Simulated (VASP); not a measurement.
# KTaO3 (Pm-3m) in VASP: further runs

KTaO3 is run at these levels: LDA; tasks: single point.

All numbers are computed with VASP 6.6.1; they aren't measurements. Logs are shortened: lines on timing, memory, paths and dates and some standing lists are left out, and cuts for length are marked.

**1. The cell of the first run**

It takes space group Pm-3m (No. 221, cubic). Conventional cell: a = 3.988 Å, b = 3.988 Å, c = 3.988 Å, α = 90.00°, β = 90.00°, γ = 90.00°. Within 3.7 Å of K (site symmetry m-3m) lie 12 O at 2.82 Å and 8 Ta at 3.45 Å. Ta (site symmetry m-3m) has 6 O at 1.99 Å within 2.6 Å. O (site symmetry 4/mmm) has 2 Ta at 1.99 Å within 2.6 Å.

**2. Single point, LDA**

INCAR reads:

```
SYSTEM = KTaO3
  ALGO = Normal
  EDIFF = 1E-6
  ENCUT = 600
  GGA = CA
  GGA_COMPAT = .False.
  ISIF = 2
  ISMEAR = 0
  LASPH = .True.
  LCHARG = .False.
  LREAL = .False.
  LWAVE = .False.
  NBANDS = 27
  NELM = 120
  PREC = Accurate
  SIGMA = 0.05
```

KPOINTS reads:

```
k-points
0
Gamma
  8 8 8
  0 0 0
```

POSCAR reads:

```
KTaO3
1.0
    3.9883000000      0.0000000000      0.0000000000
    0.0000000000      3.9883000000      0.0000000000
    0.0000000000      0.0000000000      3.9883000000
K Ta O
1 1 3
Direct
    0.5000000000      0.5000000000      0.5000000000
    0.0000000000      0.0000000000      0.0000000000
    0.5000000000      0.0000000000      0.0000000000
    0.0000000000      0.5000000000      0.0000000000
    0.0000000000      0.0000000000      0.5000000000
```

Potentials or basis: VASP PAW LDA potentials, release 64 (K_sv, Ta_pv, O).

Launch:

```console
> cat potpaw_LDA.64/K_sv/POTCAR potpaw_LDA.64/Ta_pv/POTCAR potpaw_LDA.64/O/POTCAR > POTCAR
> mpirun -np 1 vasp_std > vasp.out
```

OUTCAR:

```text
SYSTEM = KTaO3
   EDIFF = 1E-6
   ENCUT = 600
   GGA = CA
   ISIF = 2
   ISMEAR = 0
   LASPH = .True.
   LREAL = .False.
   NELM = 120
   PREC = Accurate

 ion  position               nearest neighbor table
   1  0.500  0.500  0.500-   3 2.82   4 2.82   5 2.82   3 2.82   4 2.82   3 2.82   5 2.82   3 2.82
                             4 2.82   5 2.82   4 2.82   5 2.82   2 3.45   2 3.45   2 3.45   2 3.45
   2  0.000  0.000  0.000-   3 1.99   4 1.99   5 1.99   5 1.99   4 1.99   3 1.99   1 3.45   1 3.45
                             1 3.45   1 3.45   1 3.45   1 3.45   1 3.45   1 3.45
   3  0.500  0.000  0.000-   2 1.99   2 1.99   1 2.82   1 2.82   1 2.82   1 2.82
   4  0.000  0.500  0.000-   2 1.99   2 1.99   1 2.82   1 2.82   1 2.82   1 2.82
   5  0.000  0.000  0.500-   2 1.99   2 1.99   1 2.82   1 2.82   1 2.82   1 2.82

  LATTYP: Found a simple cubic cell.
 ALAT       =     3.9883000000

  Lattice vectors:

 A1 = (   3.9883000000,   0.0000000000,   0.0000000000)
 A2 = (   0.0000000000,   3.9883000000,   0.0000000000)
 A3 = (   0.0000000000,   0.0000000000,   3.9883000000)

Analysis of symmetry for initial positions (statically):
=====================================================================
 Subroutine PRICEL returns:
 Original cell was already a primitive cell.

 Routine SETGRP: Setting up the symmetry group for a
 simple cubic supercell.

 Subroutine GETGRP returns: Found 48 space group operations
 (whereof 48 operations were pure point group operations)
 out of a pool of 48 trial point group operations.

The static configuration has the point symmetry O_h .

Analysis of symmetry for dynamics (positions and initial velocities):
=====================================================================
 Subroutine PRICEL returns:
 Original cell was already a primitive cell.

 Routine SETGRP: Setting up the symmetry group for a
 simple cubic supercell.

 Subroutine GETGRP returns: Found 48 space group operations
 (whereof 48 operations were pure point group operations)
 out of a pool of 48 trial point group operations.

The dynamic configuration has the point symmetry O_h .

 Subroutine INISYM returns: Found 48 space group operations
 (whereof 48 operations are pure point group operations),
 and found     1 'primitive' translations

----------------------------------------------------------------------------------------

                                     Primitive cell

  volume of cell :      63.4400

  direct lattice vectors                    reciprocal lattice vectors
     3.988300000  0.000000000  0.000000000     0.250733395  0.000000000  0.000000000
     0.000000000  3.988300000  0.000000000     0.000000000  0.250733395  0.000000000
     0.000000000  0.000000000  3.988300000     0.000000000  0.000000000  0.250733395

  length of vectors
     3.988300000  3.988300000  3.988300000     0.250733395  0.250733395  0.250733395

  position of ions in fractional coordinates (direct lattice)
     0.500000000  0.500000000  0.500000000
     0.000000000  0.000000000  0.000000000
     0.500000000  0.000000000  0.000000000
     0.000000000  0.500000000  0.000000000
     0.000000000  0.000000000  0.500000000

  ion indices of the primitive-cell ions
   primitive index   ion index
                 1           1
                 2           2
                 3           3
                 4           4
                 5           5

----------------------------------------------------------------------------------------

 KPOINTS: k-points

Automatic generation of k-mesh.
 Grid dimensions read from file:
 generate k-points for:    8    8    8

 Generating k-lattice:

  Cartesian coordinates                     Fractional coordinates (reciprocal lattice)
     0.031341674  0.000000000  0.000000000     0.125000000  0.000000000  0.000000000
     0.000000000  0.031341674  0.000000000     0.000000000  0.125000000  0.000000000
     0.000000000  0.000000000  0.031341674     0.000000000  0.000000000  0.125000000

  Length of vectors
     0.031341674  0.031341674  0.031341674

  Shift w.r.t. Gamma in fractional coordinates (k-lattice)
     0.000000000  0.000000000  0.000000000

 Subroutine IBZKPT returns following result:
 ===========================================

 Found     35 irreducible k-points:

 Following reciprocal coordinates:
            Coordinates               Weight
  0.000000  0.000000  0.000000      1.000000
  0.125000  0.000000  0.000000      6.000000
  0.250000  0.000000  0.000000      6.000000
  0.375000  0.000000  0.000000      6.000000
  0.500000  0.000000  0.000000      3.000000
  0.125000  0.125000  0.000000     12.000000
[... 16 lines left out ...]
  0.375000  0.375000  0.125000     24.000000
  0.500000  0.375000  0.125000     24.000000
 [... further k-points ...]
   k-points           NKPTS =     35   k-points in BZ     NKDIM =     35   number of bands    NBANDS=     27
   number of dos      NEDOS =    301   number of ions     NIONS =      5
   total plane-waves  NPLWV =  32768
   dimension x,y,z NGX =    32 NGY =   32 NGZ =   32
   dimension x,y,z NGXF=    64 NGYF=   64 NGZF=   64
   ions per type =               1   1   3
   NGX,Y,Z   is equivalent  to a cutoff of  13.34, 13.34, 13.34 a.u.
   NGXF,Y,Z  is equivalent  to a cutoff of  26.68, 26.68, 26.68 a.u.
 SYSTEM =  KTaO3
   PREC   = accura    normal or accurate (medium, high low for compatibility)
   ISTART =      0    job   : 0-new  1-cont  2-samecut
   ICHARG =      2    charge: 1-file 2-atom 10-const
   ISPIN  =      1    spin polarized calculation?
   LNONCOLLINEAR =      F non collinear calculations
   LSORBIT =      F    spin-orbit coupling
   LASPH  =      T    aspherical Exc in radial PAW
   ENCUT  =  600.0 eV  44.10 Ry    6.64 a.u.   7.97  7.97  7.97*2*pi/ulx,y,z
   NELM   =    120;   NELMIN=  2; NELMDL= -5     # of ELM steps
   EDIFF  = 0.1E-05   stopping-criterion for ELM
   LREAL  =      F    real-space projection
   EDIFFG = 0.1E-04   stopping-criterion for IOM
   NSW    =      0    number of steps for IOM
   IBRION =     -1    ionic relax: 0-MD 1-quasi-New 2-CG
   NFREE  =      0    steps in history (QN), initial steepest desc. (CG)
   ISIF   =      2    stress and relaxation
   ISYM   =      2    0-nonsym 1-usesym 2-fastsym
   POTIM  = 0.5000    time-step for ionic-motion
   TEBEG  =    0.0;   TEEND  =   0.0 temperature during run
   PSTRESS=    0.0 pullay stress
   NELECT =      38.0000    total number of electrons
   NUPDOWN=      -1.0000    fix difference up-down
   EMIN   =  10.00;   EMAX   =-10.00  energy-range for DOS
   EFERMI =   0.00;   METHOD = LEGACY
   ISMEAR =     0;   SIGMA  =   0.05  broadening in eV -4-tet -1-fermi 0-gaus
   EFERMI_NEDOS =   21; number of points for ismear=-14 and -15
   IALGO  =     38    algorithm
   IMIX   =      4    mixing-type and parameters
     AMIX     =   0.40;   BMIX     =  1.00
     AMIX_MAG =   1.60;   BMIX_MAG =  1.00
  volume/ion in A,a.u.               =      12.69        85.62
  Fermi-wavevector in a.u.,A,eV,Ry     =   1.380008  2.607837 25.911228  1.904422
  Thomas-Fermi vector in A             =   2.504925
   LORBIT       =      0    0 simple, 1 ext, 2 COOP (PROOUT), +10 PAW based schemes
   GGA     = CA    functional components
   LHFCALC =     F    Hartree Fock is set to
   AEXX    =    0.0000 exact exchange contribution
   IVDW    =     0    specifies the selected vdW correction
   LEPSILON=     F    determine dielectric tensor
   LRPA    =     F    only Hartree local field effects (RPA)
 non-spin polarized calculation
 Gauss-broadening in eV      SIGMA  =   0.05
  energy-cutoff  :      600.00
  volume of cell :       63.44
 maximum number of plane-waves:      2176
 NGX is ok and might be reduce to    32

 number of electron      37.9999990 magnetization

 Free energy of the ion-electron system (eV)
  ---------------------------------------------------
  ext. energy  EPLUGINS =         0.00000000
  ---------------------------------------------------
  free energy    TOTEN  =       -45.04992620 eV

  energy without entropy =      -45.04992620  energy(sigma->0) =      -45.04992620

 E-fermi :   1.7440     XC(G=0): -11.4294

 val. band max:        1.5204652050   @ k =   0.5000   0.5000   0.5000
 cond. band min:       3.5429543149   @ k =   0.0000   0.0000   0.0000
 fundamental gap:      2.0224891099
 Fermi energy:         1.7440192395

 k-point     1 :       0.0000    0.0000    0.0000
  band No.  band energies     occupation
      1     -32.3907      2.00000
      2     -32.3907      2.00000
      3     -32.3907      2.00000
      4     -25.3505      2.00000
      5     -15.7370      2.00000
      6     -14.9976      2.00000
[... 19 lines left out ...]
     26       9.2846      0.00000
     27       9.2846      0.00000

 k-point     2 :       0.1250    0.0000    0.0000
  band No.  band energies     occupation
      1     -32.4041      2.00000
      2     -32.3901      2.00000
      3     -32.3901      2.00000
      4     -25.3459      2.00000
      5     -15.6911      2.00000
      6     -14.9939      2.00000
[... 19 lines left out ...]
     26       9.4886      0.00000
     27       9.5304      0.00000

 k-point     3 :       0.2500    0.0000    0.0000
  band No.  band energies     occupation
      1     -32.4364      2.00000
      2     -32.3889      2.00000
      3     -32.3889      2.00000
      4     -25.3348      2.00000
      5     -15.6370      2.00000
      6     -14.9849      2.00000
[... 594 lines left out ...]
      1     -32.4638      2.00000
      2     -32.4634      2.00000
      3     -32.3977      2.00000
      4     -25.3058      2.00000
      5     -15.1463      2.00000
      6     -14.3133      2.00000
[... 19 lines left out ...]
     26      11.9492      0.00000
     27      12.1052      0.00000

 k-point    24 :       0.5000    0.3750    0.1250
  band No.  band energies     occupation
      1     -32.4766      2.00000
      2     -32.4629      2.00000
      3     -32.3972      2.00000
      4     -25.3032      2.00000
      5     -15.1201      2.00000
      6     -14.2926      2.00000
[... 19 lines left out ...]
     26      12.0613      0.00000
     27      12.1608      0.00000

 [... further k-points ...]

------------------------ aborting loop because EDIFF is reached ----------------------------------------

  FORCE on cell =-STRESS in cart. coord.  units (eV):
  Direction    XX          YY          ZZ          XY          YZ          ZX
  --------------------------------------------------------------------------------------
  -------------------------------------------------------------------------------------
  Total       -1.8256360     -1.8256360     -1.8256360      0.0000000      0.0000000     -0.0000000
  in kB      -46.1064110    -46.1064110    -46.1064110      0.0000000      0.0000000     -0.0000000
  external PRESSURE =     -46.1064110 kB  Pullay stress =       0.0000000 kB

 VOLUME and BASIS-vectors are now :
 -----------------------------------------------------------------------------
  energy-cutoff  :      600.00
  volume of cell :       63.44
      direct lattice vectors                 reciprocal lattice vectors
     3.988300000  0.000000000  0.000000000     0.250733395  0.000000000  0.000000000
     0.000000000  3.988300000  0.000000000     0.000000000  0.250733395  0.000000000
     0.000000000  0.000000000  3.988300000     0.000000000  0.000000000  0.250733395

 POSITION                                       TOTAL-FORCE (eV/Angst)
 -----------------------------------------------------------------------------------
      1.99415      1.99415      1.99415         0.000000      0.000000      0.000000
      0.00000      0.00000      0.00000         0.000000      0.000000      0.000000
      1.99415      0.00000      0.00000         0.000000      0.000000      0.000000
      0.00000      1.99415      0.00000         0.000000      0.000000      0.000000
      0.00000      0.00000      1.99415         0.000000      0.000000      0.000000
 -----------------------------------------------------------------------------------
    total drift:                                0.000000      0.000000     -0.000000

  FREE ENERGIE OF THE ION-ELECTRON SYSTEM (eV)
  ---------------------------------------------------
  free  energy   TOTEN  =       -45.0499262026 eV

  energy  without entropy=      -45.0499262026  energy(sigma->0) =      -45.04992620
```

It took 61 s on 1 thread of Intel Xeon 8481C, shared host; peak memory 0.2 GiB.

Results:

| Item | Value |
| --- | --- |
| Free energy | -45.0499 eV |
| Pressure | -4.6 GPa |
| Band gap on the k mesh | 2.02 eV (least direct gap 2.65 eV) |

Caveat: the cell stands under tension; spin-orbit coupling is left out, which moves the levels of the heavy elements.

**3. Single point, LDA**

INCAR reads:

```
SYSTEM = KTaO3
ALGO = Normal
EDIFF = 1E-6
ENCUT = 600
GGA_COMPAT = .FALSE.
ISIF = 2
ISMEAR = 0
LASPH = .TRUE.
LCHARG = .FALSE.
LREAL = .FALSE.
LWAVE = .FALSE.
NBANDS = 27
NELM = 120
PREC = Accurate
SIGMA = 0.05
```

KPOINTS reads:

```
k-points
0
G
  8 8 8
  0 0 0
```

POSCAR is that of step 2.

Potentials or basis: VASP PAW LDA potentials, release 64 (K_sv, Ta_pv, O).

Launch:

```console
> cat potpaw_LDA.64/K_sv/POTCAR potpaw_LDA.64/Ta_pv/POTCAR potpaw_LDA.64/O/POTCAR > POTCAR
> mpirun -np 1 vasp_std > vasp.out
```

Run time: 44 s. Hardware: 1 thread of Intel Xeon 8481C, shared host; peak memory 0.2 GiB.

Results (log left out):

| Quantity | Value |
| --- | --- |
| Free energy | -45.0499 eV |
| Pressure | -4.6 GPa |
| Band gap on the k mesh | 2.02 eV (least direct gap 2.65 eV) |

Levels at points of the mesh, in eV from the valence-band top:
| k point | band 15 | band 16 | band 17 | band 18 | band 19 | band 20 | band 21 | band 22 | band 23 | band 24 |
| --- | --- | --- | --- | --- | --- | --- | --- | --- | --- | --- |
| (0.00, 0.00, 0.00) | -1.08 | -1.08 | -0.63 | -0.63 | -0.63 | 2.02 | 2.02 | 2.02 | 6.38 | 6.76 |
| (0.50, 0.00, 0.00) | -2.34 | -2.19 | -1.57 | -0.86 | -0.86 | 2.19 | 4.93 | 4.93 | 6.80 | 8.41 |
| (0.50, 0.50, 0.00) | -2.90 | -1.65 | -1.45 | -1.45 | -0.04 | 4.97 | 4.97 | 6.25 | 7.65 | 9.93 |
| (0.50, 0.50, 0.50) | -3.95 | -3.95 | 0.00 | 0.00 | 0.00 | 6.40 | 6.40 | 6.40 | 8.73 | 8.73 |

Caveat: the cell stands under tension; spin-orbit coupling is left out, which moves the levels of the heavy elements. A k mesh can miss the band edges.
